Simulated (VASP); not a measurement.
# In (P6_3/mmc) in VASP: notebook, part 2 of 2

VASP 6.6.1. The steps go on from the part before.

## Step 4: Single point, r2SCAN

This run uses another cell than the first one, of 27.60 Å³/atom.

Input file POSCAR:

```
In
1.0
    3.3793777732      0.0000000000      0.0000000000
   -1.6896888866      2.9266270006      0.0000000000
    0.0000000000      0.0000000000      5.5816399564
In
2
Direct
    0.6666666667      0.3333333333      0.7500000000
    0.3333333333      0.6666666667      0.2500000000
```

Input file INCAR.step1:

```
SYSTEM = In
PREC = Accurate ; ENCUT = 520
ISMEAR = -1 ; SIGMA = 0.05
LREAL = .FALSE. ; LASPH = .TRUE.
NELM = 60 ; NBANDS = 20
GGA = PE ; ALGO = Normal
EDIFF = 1E-4 ; LWAVE = .TRUE.
LCHARG = .FALSE.
```

Input file INCAR.step2:

```
SYSTEM = In
PREC = Accurate ; ENCUT = 520
EDIFF = 1E-6 ; ISMEAR = -1
SIGMA = 0.05 ; LREAL = .FALSE.
LASPH = .TRUE. ; NELM = 60
ALGO = Normal ; ISIF = 2
LWAVE = .FALSE. ; LCHARG = .FALSE.
METAGGA = R2SCAN ; LMIXTAU = .TRUE.
NBANDS = 20 ; ISTART = 1
```

Input file KPOINTS:

```
Automatic mesh
0
G
  9 9 5
  0 0 0
```

Potentials or basis: VASP PAW PBE potentials, release 64 (In_d).

Command:

```
$ cat potpaw_PBE.64/In_d/POTCAR > POTCAR
$ cp INCAR.step1 INCAR
$ mpirun -np 1 vasp_std > vasp.out
$ cp INCAR.step2 INCAR
$ mpirun -np 1 vasp_std > vasp.out
```

OUTCAR:

```text
SYSTEM = In
   PREC = Accurate
   ENCUT = 520
   EDIFF = 1E-6
   ISMEAR = -1
   LREAL = .FALSE.
   LASPH = .TRUE.
   NELM = 60
   ISIF = 2
   METAGGA = R2SCAN
   ISTART = 1

 ion  position               nearest neighbor table
   1  0.667  0.333  0.750-   2 3.41   2 3.41   2 3.41   2 3.41   2 3.41   2 3.41
   2  0.333  0.667  0.250-   1 3.41   1 3.41   1 3.41   1 3.41   1 3.41   1 3.41

  LATTYP: Found a hexagonal cell.
 ALAT       =     3.3793777732
 C/A-ratio  =     1.6516768266

  Lattice vectors:

 A1 = (   3.3793777732,   0.0000000000,   0.0000000000)
 A2 = (  -1.6896888866,   2.9266270006,   0.0000000000)
 A3 = (   0.0000000000,   0.0000000000,   5.5816399564)

Analysis of symmetry for initial positions (statically):
=====================================================================
 Subroutine PRICEL returns:
 Original cell was already a primitive cell.

 Routine SETGRP: Setting up the symmetry group for a
 hexagonal supercell.

[... 162 lines left out ...]
  ext. energy  EPLUGINS =         0.00000000
  ---------------------------------------------------
  free energy    TOTEN  =       -45.09033078 eV

  energy without entropy =      -45.07650245  energy(sigma->0) =      -45.08341662

 E-fermi :   6.9575     XC(G=0): -10.7972

 val. band max:        6.9537551796   @ k =   0.3333   0.2222   0.2000
 cond. band min:       7.0143933492   @ k =   0.4444   0.0000   0.2000
 fundamental gap:      0.0606381696
 Fermi energy:         6.9575295587

 k-point     1 :       0.0000    0.0000    0.0000
  band No.  band energies     occupation
      1      -8.3437      2.00000
      2      -8.2931      2.00000
      3      -8.2687      2.00000
      4      -8.2687      2.00000
      5      -8.2437      2.00000
      6      -8.2437      2.00000
[... 541 lines left out ...]
     19      13.9851      0.00000
     20      21.6240      0.00000

 [... further k-points ...]

------------------------ aborting loop because EDIFF is reached ----------------------------------------

  FORCE on cell =-STRESS in cart. coord.  units (eV):
  Direction    XX          YY          ZZ          XY          YZ          ZX
  --------------------------------------------------------------------------------------
  -------------------------------------------------------------------------------------
  Total       -0.5814881     -0.5814881     -0.6097720      0.0000000     -0.0000000      0.0000000
  in kB      -16.8766216    -16.8766216    -17.6975092      0.0000000     -0.0000000      0.0000000
  external PRESSURE =     -17.1502508 kB  Pullay stress =       0.0000000 kB

 VOLUME and BASIS-vectors are now :
 -----------------------------------------------------------------------------
  energy-cutoff  :      520.00
  volume of cell :       55.20
      direct lattice vectors                 reciprocal lattice vectors
     3.379377773  0.000000000  0.000000000     0.295912463  0.170845140  0.000000000
    -1.689688887  2.926627001  0.000000000     0.000000000  0.341690280  0.000000000
     0.000000000  0.000000000  5.581639956     0.000000000  0.000000000  0.179158815

 POSITION                                       TOTAL-FORCE (eV/Angst)
 -----------------------------------------------------------------------------------
      1.68969      0.97554      4.18623         0.000000     -0.000000      0.000000
     -0.00000      1.95108      1.39541        -0.000000      0.000000      0.000000
 -----------------------------------------------------------------------------------
    total drift:                               -0.000000      0.000000     -0.000000

  FREE ENERGIE OF THE ION-ELECTRON SYSTEM (eV)
  ---------------------------------------------------
  free  energy   TOTEN  =       -45.0903307827 eV

  energy  without entropy=      -45.0765024522  energy(sigma->0) =      -45.08341662
```

OSZICAR.step1:

```text
N       E                     dE             d eps       ncg     rms          rms(c)
DAV:   1     0.210481208165E+03    0.21048E+03   -0.12964E+04  1440   0.177E+03
DAV:   2     0.106141564417E+02   -0.19987E+03   -0.19633E+03  1444   0.375E+02
DAV:   3    -0.467838293213E+01   -0.15293E+02   -0.15208E+02  1652   0.119E+02
DAV:   4    -0.511400364290E+01   -0.43562E+00   -0.43541E+00  1728   0.219E+01
DAV:   5    -0.514012842402E+01   -0.26125E-01   -0.26123E-01  2108   0.449E+00    0.301E+00
DAV:   6    -0.510003499179E+01    0.40093E-01   -0.76402E-02  1940   0.438E+00    0.137E+00
DAV:   7    -0.509237992193E+01    0.76551E-02   -0.20951E-02  1968   0.208E+00    0.345E-01
DAV:   8    -0.509186589689E+01    0.51403E-03   -0.13405E-03  1668   0.446E-01    0.454E-02
DAV:   9    -0.509188051692E+01   -0.14620E-04   -0.36137E-05   920   0.820E-02
   1 F= -.50918805E+01 E0= -.50839852E+01  d E =-.157907E-01
```

Wall time 2.1 min (1 thread of AMD EPYC 7R13 (Zen 3), shared host); peak memory 0.16 GiB.

Results:

```yaml
Free_energy: -45.0903 eV
Pressure: -1.7 GPa
Band_gap_on_the_k_mesh: zero (bands 13 and 14 overlap by 4.09 eV)
```

Levels at points of the mesh, in eV from the Fermi level:
| k point | band 11 | band 12 | band 13 | band 14 | band 15 | band 16 |
| --- | --- | --- | --- | --- | --- | --- |
| (0.00, 0.00, 0.00) | -9.73 | -4.65 | -3.45 | 8.50 | 8.50 | 10.34 |

Caveat: the PAW data sets were made with another functional, which shifts forces and pressure a little; spin-orbit coupling is left out, which moves the levels of the heavy elements.

## Step 5: Single point, PBE

This run uses another cell than the first one, of 26.54 Å³/atom.

Input file INCAR:

```
PREC = Accurate
ENCUT = 520
EDIFF = 1E-6
ISMEAR = 0
SIGMA = 0.1
LREAL = False
LASPH = True
NELM = 100
ALGO = Fast
ISIF = 2
LWAVE = False
LCHARG = True
GGA = PE
LELF = True
LVHAR = True
NBANDS = 20
```

Input file KPOINTS:

```
Automatic mesh
0
Gamma
  9 9 5
```

Input file POSCAR:

```
In
1.0
    3.3354847820      0.0000000000      0.0000000000
   -1.6677423910      2.8886145552      0.0000000000
    0.0000000000      0.0000000000      5.5091429200
In
2
Direct
    0.6666666667      0.3333333333      0.7500000000
    0.3333333333      0.6666666667      0.2500000000
```

Potentials or basis: VASP PAW PBE potentials, release 64 (In_d).

Command:

```
$ cat potpaw_PBE.64/In_d/POTCAR > POTCAR
$ mpirun -np 1 vasp_std > vasp.out
```

OUTCAR:

```text
PREC = Accurate
   ENCUT = 520
   EDIFF = 1E-6
   ISMEAR = 0
   LREAL = False
   LASPH = True
   NELM = 100
   ISIF = 2
   GGA = PE

 ion  position               nearest neighbor table
   1  0.667  0.333  0.750-   2 3.36   2 3.36   2 3.36   2 3.36   2 3.36   2 3.36
   2  0.333  0.667  0.250-   1 3.36   1 3.36   1 3.36   1 3.36   1 3.36   1 3.36

  LATTYP: Found a hexagonal cell.
 ALAT       =     3.3354847820
 C/A-ratio  =     1.6516768266

  Lattice vectors:

[... 742 lines left out ...]

------------------------ aborting loop because EDIFF is reached ----------------------------------------

  FORCE on cell =-STRESS in cart. coord.  units (eV):
  Direction    XX          YY          ZZ          XY          YZ          ZX
  --------------------------------------------------------------------------------------
  -------------------------------------------------------------------------------------
  Total        0.5238997      0.5238997      0.3487999      0.0000000      0.0000000      0.0000000
  in kB       15.8134325     15.8134325     10.5282049      0.0000000      0.0000000      0.0000000
  external PRESSURE =      14.0516900 kB  Pullay stress =       0.0000000 kB

 VOLUME and BASIS-vectors are now :
 -----------------------------------------------------------------------------
  energy-cutoff  :      520.00
  volume of cell :       53.08
      direct lattice vectors                 reciprocal lattice vectors
     3.335484782  0.000000000  0.000000000     0.299806495  0.173093360  0.000000000
    -1.667742391  2.888614555  0.000000000     0.000000000  0.346186721  0.000000000
     0.000000000  0.000000000  5.509142920     0.000000000  0.000000000  0.181516438

 POSITION                                       TOTAL-FORCE (eV/Angst)
 -----------------------------------------------------------------------------------
      1.66774      0.96287      4.13186        -0.000000     -0.000000      0.000000
     -0.00000      1.92574      1.37729         0.000000      0.000000      0.000000
 -----------------------------------------------------------------------------------
    total drift:                                0.000000     -0.000000      0.000000

  FREE ENERGIE OF THE ION-ELECTRON SYSTEM (eV)
  ---------------------------------------------------
  free  energy   TOTEN  =        -5.0786191531 eV

  energy  without entropy=       -5.0693862395  energy(sigma->0) =       -5.07400270
```

OSZICAR:

```text
N       E                     dE             d eps       ncg     rms          rms(c)
DAV:   1     0.211083101500E+03    0.21108E+03   -0.13263E+04  1456   0.181E+03
DAV:   2     0.108749556873E+02   -0.20021E+03   -0.19658E+03  1456   0.374E+02
DAV:   3    -0.465302654573E+01   -0.15528E+02   -0.15427E+02  1676   0.119E+02
DAV:   4    -0.510766521781E+01   -0.45464E+00   -0.45438E+00  1752   0.222E+01
DAV:   5    -0.513269742456E+01   -0.25032E-01   -0.25031E-01  2072   0.437E+00    0.326E+00
RMM:   6    -0.508760187359E+01    0.45096E-01   -0.75452E-02  1703   0.361E+00    0.170E+00
RMM:   7    -0.507869275028E+01    0.89091E-02   -0.32392E-02  1647   0.193E+00    0.302E-01
RMM:   8    -0.507839327317E+01    0.29948E-03   -0.47215E-03  1902   0.106E+00    0.101E-01
RMM:   9    -0.507856725141E+01   -0.17398E-03   -0.18449E-03  2106   0.376E-01    0.511E-02
RMM:  10    -0.507859409437E+01   -0.26843E-04   -0.54531E-04  1898   0.370E-01    0.127E-02
RMM:  11    -0.507861304444E+01   -0.18950E-04   -0.26096E-04  2218   0.146E-01    0.317E-02
RMM:  12    -0.507862471809E+01   -0.11674E-04   -0.74929E-05  2185   0.747E-02    0.709E-02
RMM:  13    -0.507861908605E+01    0.56320E-05   -0.21406E-05  1717   0.637E-02    0.403E-02
RMM:  14    -0.507861915315E+01   -0.67097E-07   -0.72986E-06  1540   0.261E-02
   1 F= -.50786192E+01 E0= -.50740027E+01  d E =-.923291E-02
```

stdout:

```text
POSCAR found type information on POSCAR In
 POSCAR found :  1 types and       2 ions
 scaLAPACK will be used
 LDA part: xc-table for (Slater+PW92), standard interpolation
 POSCAR, INCAR and KPOINTS ok, starting setup
 FFT: planning ... GRIDC
 FFT: planning ... GRID_SOFT
 FFT: planning ... GRID
 WAVECAR not read
 entering main loop
WARNING in EDDRMM: call to ZHEGV failed, returncode =   6  3     19
```

Run time: 20 s. Hardware: 1 thread of Intel Xeon 6975P-C (Granite Rapids), shared host; peak memory 0.18 GiB.

What came out:

```yaml
Free_energy: -5.0786 eV
Pressure: 1.4 GPa
Band_gap_on_the_k_mesh: zero (bands 13 and 14 overlap by 4.01 eV)
```

Caveat: spin-orbit coupling is left out, which moves the levels of the heavy elements.

## Step 6: The runs side by side

```tsv
level	cell	smearing	gap on the mesh (eV)	pressure (GPa)
r2SCAN	a = 3.290, b = 3.290, c = 5.435 Å, angles 90.0, 90.0, 120.0°, 2 atoms	fermi-dirac 0.05 eV	none	1.5
r2SCAN	a = 3.335, b = 3.335, c = 5.509 Å, angles 90.0, 90.0, 120.0°, 2 atoms	fermi-dirac 0.05 eV	none	-0.2
r2SCAN	a = 3.379, b = 3.379, c = 5.582 Å, angles 90.0, 90.0, 120.0°, 2 atoms	fermi-dirac 0.05 eV	none	-1.7
PBE	a = 3.335, b = 3.335, c = 5.509 Å, angles 90.0, 90.0, 120.0°, 2 atoms	gaussian 0.1 eV	none	1.4
```

Alike in all rows: task single point; potentials or basis VASP PAW PBE potentials, release 64 (In_d); no spin polarisation; k mesh 9 × 9 × 5; cutoff (eV) 520.

Caveats: spin-orbit coupling is left out, which moves the levels of the heavy elements; the PAW data sets were made with another functional, which shifts forces and pressure a little (at least some runs).

Absolute energies hang on the potentials; compare differences alone.

The gap in the log of VASP goes by the Fermi energy; the results here count the filled bands.